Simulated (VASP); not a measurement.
# TmF (P-6m2) in VASP: a series of runs

TmF is run at these levels: PBE; tasks: single point, relaxation of cell and atoms.

Everything below comes from runs of VASP 6.6.1. Logs are shortened: lines on timing, memory, paths and dates and some standing lists are left out, and cuts for length are marked.

## (1) The cell of the first run

It takes space group P-6m2 (No. 187, hexagonal). The conventional cell has a = 3.251 Å, b = 3.251 Å, c = 3.847 Å, α = 90.00°, β = 90.00°, γ = 120.00°. Within 3.5 Å of Tm (site symmetry -6m2) lie 6 F at 2.69 Å and 6 Tm at 3.25 Å. Within 3.5 Å of F (site symmetry -6m2) lie 6 Tm at 2.69 Å and 6 F at 3.25 Å.

The cell was built from a structure type or drawn by symmetry, and may not be a known phase.

## (2) Single point, PBE

File INCAR:

```
SYSTEM = TmF
PREC     = Accurate       ! precision mode
ENCUT    = 600            ! plane-wave cutoff, eV
EDIFF    = 1E-6           ! SCF threshold, eV
ISMEAR   = 0              ! smearing method
SIGMA    = 0.1            ! smearing width, eV
LREAL    = .False.        ! projectors in reciprocal space
LASPH    = .True.         ! aspherical terms in the spheres
NELM     = 200            ! most SCF steps
ALGO     = Normal         ! electronic algorithm
ISIF     = 2              ! what is computed and relaxed
LWAVE    = .False.        ! write WAVECAR
LCHARG   = .True.         ! write CHGCAR
GGA      = PE             ! functional
LELF     = .True.         ! ELF
LVHAR    = .True.       
NBANDS   = 15             ! bands
GGA_COMPAT= .False.      
LMAXMIX  = 6              ! l up to which the mixer works
```

File KPOINTS:

```
Automatic mesh
0
Gamma
  18 18 14
  0 0 0
```

File POSCAR:

```
TmF
1.0
    3.2510053575      0.0000000000      0.0000000000
   -1.6255026787      2.8154532275      0.0000000000
    0.0000000000      0.0000000000      3.8473808786
Tm F
1 1
Direct
    0.6666666667      0.3333333333      0.0000000000
    0.0000000000      0.0000000000      0.5000000000
```

Potentials or basis: VASP PAW PBE potentials, release 64 (Tm_3, F), 4f in core.

Run with:

```
$ cat potpaw_PBE.64/Tm_3/POTCAR potpaw_PBE.64/F/POTCAR > POTCAR
$ mpirun -np 1 vasp_std > vasp.out
```

OUTCAR:

```text
SYSTEM = TmF
   PREC = Accurate
   ENCUT = 600
   EDIFF = 1E-6
   ISMEAR = 0
   LREAL = .False.
   LASPH = .True.
   NELM = 200
   ISIF = 2
   GGA = PE

 ion  position               nearest neighbor table
   1  0.667  0.333  0.000-   2 2.69   2 2.69   2 2.69   2 2.69   2 2.69   2 2.69
   2  0.000  0.000  0.500-   1 2.69   1 2.69   1 2.69   1 2.69   1 2.69   1 2.69

  LATTYP: Found a hexagonal cell.
 ALAT       =     3.2510053575
 C/A-ratio  =     1.1834434138

  Lattice vectors:

 A1 = (   3.2510053575,   0.0000000000,   0.0000000000)
 A2 = (  -1.6255026787,   2.8154532275,   0.0000000000)
 A3 = (   0.0000000000,   0.0000000000,   3.8473808786)

Analysis of symmetry for initial positions (statically):
=====================================================================
 Subroutine PRICEL returns:
 Original cell was already a primitive cell.

 Routine SETGRP: Setting up the symmetry group for a
 hexagonal supercell.

 Subroutine GETGRP returns: Found 12 space group operations
 (whereof 12 operations were pure point group operations)
 out of a pool of 24 trial point group operations.

The static configuration has the point symmetry D_3h.

Analysis of symmetry for dynamics (positions and initial velocities):
=====================================================================
 Subroutine PRICEL returns:
 Original cell was already a primitive cell.

 Routine SETGRP: Setting up the symmetry group for a
 hexagonal supercell.

 Subroutine GETGRP returns: Found 12 space group operations
 (whereof 12 operations were pure point group operations)
 out of a pool of 24 trial point group operations.

The dynamic configuration has the point symmetry D_3h.

 Subroutine INISYM returns: Found 12 space group operations
 (whereof 12 operations are pure point group operations),
 and found     1 'primitive' translations

----------------------------------------------------------------------------------------

                                     Primitive cell

  volume of cell :      35.2153

  direct lattice vectors                    reciprocal lattice vectors
     3.251005357  0.000000000  0.000000000     0.307597155  0.177591300  0.000000000
    -1.625502679  2.815453227  0.000000000     0.000000000  0.355182601  0.000000000
     0.000000000  0.000000000  3.847380879     0.000000000  0.000000000  0.259917079

  length of vectors
     3.251005357  3.251005358  3.847380879     0.355182601  0.355182601  0.259917079

  position of ions in fractional coordinates (direct lattice)
     0.666666667  0.333333333  0.000000000
     0.000000000  0.000000000  0.500000000

  ion indices of the primitive-cell ions
   primitive index   ion index
                 1           1
                 2           2

----------------------------------------------------------------------------------------

 KPOINTS: Automatic mesh

Automatic generation of k-mesh.
 Grid dimensions read from file:
 generate k-points for:   18   18   14

 Generating k-lattice:

  Cartesian coordinates                     Fractional coordinates (reciprocal lattice)
     0.017088731  0.009866183  0.000000000     0.055555556 -0.000000000  0.000000000
     0.000000000  0.019732367  0.000000000     0.000000000  0.055555556  0.000000000
     0.000000000  0.000000000  0.018565506     0.000000000  0.000000000  0.071428571

  Length of vectors
     0.019732367  0.019732367  0.018565506

  Shift w.r.t. Gamma in fractional coordinates (k-lattice)
     0.000000000  0.000000000  0.000000000

 Subroutine IBZKPT returns following result:
 ===========================================

 Found    296 irreducible k-points:

 Following reciprocal coordinates:
            Coordinates               Weight
  0.000000  0.000000  0.000000      1.000000
  0.055556  0.000000  0.000000      6.000000
  0.111111  0.000000  0.000000      6.000000
  0.166667  0.000000  0.000000      6.000000
  0.222222  0.000000  0.000000      6.000000
  0.277778  0.000000  0.000000      6.000000
[... 16 lines left out ...]
  0.333333  0.111111  0.000000     12.000000
  0.388889  0.111111  0.000000     12.000000
 [... further k-points ...]
   k-points           NKPTS =    296   k-points in BZ     NKDIM =    296   number of bands    NBANDS=     15
   number of dos      NEDOS =    301   number of ions     NIONS =      2
   total plane-waves  NPLWV =  25088
   dimension x,y,z NGX =    28 NGY =   28 NGZ =   32
   dimension x,y,z NGXF=    56 NGYF=   56 NGZF=   64
   ions per type =               1   1
   NGX,Y,Z   is equivalent  to a cutoff of  14.32, 14.32, 13.83 a.u.
   NGXF,Y,Z  is equivalent  to a cutoff of  28.64, 28.64, 27.65 a.u.
 SYSTEM =  TmF
   PREC   = accura    normal or accurate (medium, high low for compatibility)
   ISTART =      0    job   : 0-new  1-cont  2-samecut
   ICHARG =      2    charge: 1-file 2-atom 10-const
   ISPIN  =      1    spin polarized calculation?
   LNONCOLLINEAR =      F non collinear calculations
   LSORBIT =      F    spin-orbit coupling
   LASPH  =      T    aspherical Exc in radial PAW
   ENCUT  =  600.0 eV  44.10 Ry    6.64 a.u.   6.49  6.49  7.68*2*pi/ulx,y,z
   NELM   =    200;   NELMIN=  2; NELMDL= -5     # of ELM steps
   EDIFF  = 0.1E-05   stopping-criterion for ELM
   LREAL  =      F    real-space projection
   EDIFFG = 0.1E-04   stopping-criterion for IOM
   NSW    =      0    number of steps for IOM
   IBRION =     -1    ionic relax: 0-MD 1-quasi-New 2-CG
   NFREE  =      0    steps in history (QN), initial steepest desc. (CG)
   ISIF   =      2    stress and relaxation
   ISYM   =      2    0-nonsym 1-usesym 2-fastsym
   POTIM  = 0.5000    time-step for ionic-motion
   TEBEG  =    0.0;   TEEND  =   0.0 temperature during run
   PSTRESS=    0.0 pullay stress
   NELECT =      16.0000    total number of electrons
   NUPDOWN=      -1.0000    fix difference up-down
   EMIN   =  10.00;   EMAX   =-10.00  energy-range for DOS
   EFERMI =   0.00;   METHOD = LEGACY
   ISMEAR =     0;   SIGMA  =   0.10  broadening in eV -4-tet -1-fermi 0-gaus
   EFERMI_NEDOS =   21; number of points for ismear=-14 and -15
   IALGO  =     38    algorithm
   IMIX   =      4    mixing-type and parameters
     AMIX     =   0.40;   BMIX     =  1.00
     AMIX_MAG =   1.60;   BMIX_MAG =  1.00
  volume/ion in A,a.u.               =      17.61       118.82
  Fermi-wavevector in a.u.,A,eV,Ry     =   1.258552  2.378318 21.550984  1.583953
  Thomas-Fermi vector in A             =   2.392156
   LORBIT       =      0    0 simple, 1 ext, 2 COOP (PROOUT), +10 PAW based schemes
   GGA     = PE    functional components
   LHFCALC =     F    Hartree Fock is set to
   AEXX    =    0.0000 exact exchange contribution
   IVDW    =     0    specifies the selected vdW correction
   LEPSILON=     F    determine dielectric tensor
   LRPA    =     F    only Hartree local field effects (RPA)
 non-spin polarized calculation
 Gauss-broadening in eV      SIGMA  =   0.10
  energy-cutoff  :      600.00
  volume of cell :       35.22
 maximum number of plane-waves:      1199
 NGX is ok and might be reduce to    28
   NGX = 13   NGY = 13   NGZ = 15

 number of electron      16.0000001 magnetization

 Free energy of the ion-electron system (eV)
  ---------------------------------------------------
  ext. energy  EPLUGINS =         0.00000000
  ---------------------------------------------------
  free energy    TOTEN  =       -10.19002407 eV

  energy without entropy =      -10.18712939  energy(sigma->0) =      -10.18857673

 E-fermi :   4.8795     XC(G=0): -10.2810

 val. band max:        4.8689628005   @ k =   0.1111   0.1111   0.0000
 cond. band min:       4.8823058667   @ k =   0.3333   0.2778   0.1429
 fundamental gap:      0.0133430662
 Fermi energy:         4.8795374622

 k-point     1 :       0.0000    0.0000    0.0000
  band No.  band energies     occupation
      1     -21.9880      2.00000
      2     -21.3881      2.00000
      3     -21.1507      2.00000
      4     -21.1507      2.00000
      5      -2.9316      2.00000
      6      -2.3789      2.00000
      7      -2.3789      2.00000
      8       0.6047      2.00000
      9       4.1289      2.00000
     10       6.8113      0.00000
     11       6.8113      0.00000
     12       9.4056      0.00000
     13       9.4056      0.00000
     14      13.5144      0.00000
     15      14.9987      0.00000

 k-point     2 :       0.0556    0.0000    0.0000
  band No.  band energies     occupation
      1     -21.9841      2.00000
      2     -21.4368      2.00000
      3     -21.1566      2.00000
      4     -21.1218      2.00000
      5      -2.9408      2.00000
      6      -2.4484      2.00000
      7      -2.3824      2.00000
      8       0.7383      2.00000
      9       4.2018      2.00000
     10       6.6881      0.00000
     11       6.8994      0.00000
     12       9.2707      0.00000
     13       9.3697      0.00000
     14      13.6579      0.00000
     15      15.1492      0.00000

 k-point     3 :       0.1111    0.0000    0.0000
  band No.  band energies     occupation
      1     -21.9730      2.00000
      2     -21.5475      2.00000
      3     -21.1737      2.00000
      4     -21.0679      2.00000
      5      -2.9673      2.00000
      6      -2.6302      2.00000
      7      -2.3929      2.00000
      8       1.1119      2.00000
      9       4.4055      2.00000
     10       6.3747      0.00000
     11       7.1617      0.00000
     12       8.9231      0.00000
     13       9.2686      0.00000
     14      14.0301      0.00000
     15      15.4211      0.00000
[... 343 lines left out ...]
 k-point    23 :       0.3333    0.1111    0.0000
  band No.  band energies     occupation
      1     -22.1996      2.00000
      2     -21.8688      2.00000
      3     -21.4106      2.00000
      4     -20.8263      2.00000
      5      -3.6779      2.00000
      6      -3.2008      2.00000
      7      -2.5995      2.00000
      8       3.5078      2.00000
      9       5.9578      0.00000
     10       6.4357      0.00000
     11       6.7406      0.00000
     12       8.4969      0.00000
     13      11.0483      0.00000
     14      13.7153      0.00000
     15      16.2842      0.00000

 k-point    24 :       0.3889    0.1111    0.0000
  band No.  band energies     occupation
      1     -22.2555      2.00000
      2     -21.8580      2.00000
      3     -21.4344      2.00000
      4     -20.8093      2.00000
      5      -3.7567      2.00000
      6      -3.2235      2.00000
      7      -2.6231      2.00000
      8       3.4349      2.00000
      9       6.2650      0.00000
     10       6.5664      0.00000
     11       6.9768      0.00000
     12       8.4319      0.00000
     13      11.7050      0.00000
     14      13.3429      0.00000
     15      15.6702      0.00000

 [... further k-points ...]
[... 5 lines left out ...]
  --------------------------------------------------------------------------------------
  -------------------------------------------------------------------------------------
  Total        0.0131810      0.0131810     -0.2124704      0.0000000      0.0000000      0.0000000
  in kB        0.5996896      0.5996896     -9.6666910      0.0000000      0.0000000      0.0000000
  external PRESSURE =      -2.8224372 kB  Pullay stress =       0.0000000 kB

 VOLUME and BASIS-vectors are now :
 -----------------------------------------------------------------------------
  energy-cutoff  :      600.00
  volume of cell :       35.22
      direct lattice vectors                 reciprocal lattice vectors
     3.251005357  0.000000000  0.000000000     0.307597155  0.177591300  0.000000000
    -1.625502679  2.815453227  0.000000000     0.000000000  0.355182601  0.000000000
     0.000000000  0.000000000  3.847380879     0.000000000  0.000000000  0.259917079

 POSITION                                       TOTAL-FORCE (eV/Angst)
 -----------------------------------------------------------------------------------
      1.62550      0.93848      0.00000        -0.000000      0.000000      0.000000
      0.00000      0.00000      1.92369         0.000000     -0.000000      0.000000
 -----------------------------------------------------------------------------------
    total drift:                               -0.000000      0.000000      0.000000

  FREE ENERGIE OF THE ION-ELECTRON SYSTEM (eV)
  ---------------------------------------------------
  free  energy   TOTEN  =       -10.1900240700 eV

  energy  without entropy=      -10.1871293927  energy(sigma->0) =      -10.18857673
```

It took 73 s on 1 thread of Intel Xeon 6975P-C (Granite Rapids), shared host; peak memory 0.32 GiB.

What came out:

```yaml
Free_energy: -10.1900 eV
Pressure: -0.3 GPa
Band_gap_on_the_k_mesh: zero (bands 8 and 9 overlap by 1.19 eV)
```

Caveat: spin-orbit coupling is left out, which moves the levels of the heavy elements; the 4f electrons are frozen in the core, so they carry no moment and show no levels; the run has no spin polarisation. Spin polarisation is off, so any magnetic state and its effect on volume and gap are missing.

## (3) Relaxation of cell and atoms, PBE

File INCAR:

```
SYSTEM = TmF
PREC     = Accurate       ! precision mode
ENCUT    = 600            ! plane-wave cutoff, eV
EDIFF    = 1E-7           ! SCF threshold, eV
ISMEAR   = 0              ! smearing method
SIGMA    = 0.1            ! smearing width, eV
LREAL    = .FALSE.        ! projectors in reciprocal space
LASPH    = .TRUE.         ! aspherical terms in the spheres
NELM     = 200            ! most SCF steps
ALGO     = Normal         ! electronic algorithm
ISIF     = 3              ! what is computed and relaxed
LWAVE    = .FALSE.        ! write WAVECAR
LCHARG   = .FALSE.        ! write CHGCAR
GGA      = PE             ! functional
IBRION   = 2              ! ionic algorithm
NSW      = 100            ! ionic steps
EDIFFG   = -0.01          ! ionic threshold
GGA_COMPAT= .FALSE.      
NELMIN   = 4            
LMAXMIX  = 6              ! l up to which the mixer works
```

File KPOINTS:

```
Automatic mesh
0
G
  18 18 14
  0 0 0
```

File POSCAR:

```
TmF
1.0
    3.2497178267      0.0000000000      0.0000000000
   -1.6248589133      2.8143381930      0.0000000000
    0.0000000000      0.0000000000      3.8450087654
Tm F
1 1
Direct
    0.6666666667      0.3333333333      0.0000000000
    0.0000000000      0.0000000000      0.5000000000
```

Potentials or basis: VASP PAW PBE potentials, release 64 (Tm_3, F), 4f in core.

Run with:

```
$ cat potpaw_PBE.64/Tm_3/POTCAR potpaw_PBE.64/F/POTCAR > POTCAR
$ mpirun -np 1 vasp_std > vasp.out
```

It took 2.3 min on 1 thread of Intel Xeon 6975P-C (Granite Rapids), shared host; peak memory 0.31 GiB.

Results (log left out):

- Free energy: -10.1909 eV
- Relaxed volume: 17.48 Å³/atom
- Relaxed cell: a = 3.253 Å, b = 3.253 Å, c = 3.813 Å, α = 90.00°, β = 90.00°, γ = 120.00°
- Space group after relaxing (to 0.1 Å): P-6m2 (No. 187)
- Energy gained by relaxing: 0.4 meV/atom
- Ionic steps: 3
- Pressure after relaxing: 0.0 GPa
- Band gap on the k mesh: zero (bands 8 and 9 overlap by 1.27 eV)

The path:
| step | energy change (eV) | largest force (eV/Å) | pressure (GPa) | volume (Å³) |
| --- | --- | --- | --- | --- |
| 1 | 0.0000 | 0.0000 | -0.22 | 35.17 |
| 2 | -0.0007 | 0.0000 | -0.09 | 35.04 |
| 3 | -0.0009 | 0.0000 | 0.02 | 34.96 |

Final structure:
```yaml
crystal:
  lattice:
    - [3.25348, 0.00000, 0.00000]
    - [-1.62674, 2.81759, 0.00000]
    - [0.00000, 0.00000, 3.81317]
  atoms:
    - { symbol: Tm, position: [0.66667, 0.33333, 0.00000] }
    - { symbol: F, position: [0.00000, 0.00000, 0.50000] }
```

Levels at points of the mesh, in eV from the Fermi level:
| k point | band 4 | band 5 | band 6 | band 7 | band 8 | band 9 | band 10 | band 11 | band 12 |
| --- | --- | --- | --- | --- | --- | --- | --- | --- | --- |
| (0.00, 0.00, 0.00) | -26.01 | -7.84 | -7.32 | -7.32 | -4.23 | -0.79 | 1.97 | 1.97 | 4.56 |
| (0.50, 0.00, 0.00) | -25.74 | -8.79 | -8.16 | -7.45 | -1.80 | 1.37 | 1.88 | 2.89 | 3.55 |
| (0.00, 0.00, 0.50) | -25.52 | -9.05 | -7.32 | -7.32 | -2.16 | 1.65 | 1.65 | 1.80 | 3.96 |
| (0.50, 0.00, 0.50) | -26.03 | -8.39 | -8.21 | -7.68 | -1.34 | 0.30 | 3.92 | 4.00 | 5.05 |

Caveat: spin-orbit coupling is left out, which moves the levels of the heavy elements; the 4f electrons are frozen in the core, so they carry no moment and show no levels; the run has no spin polarisation.
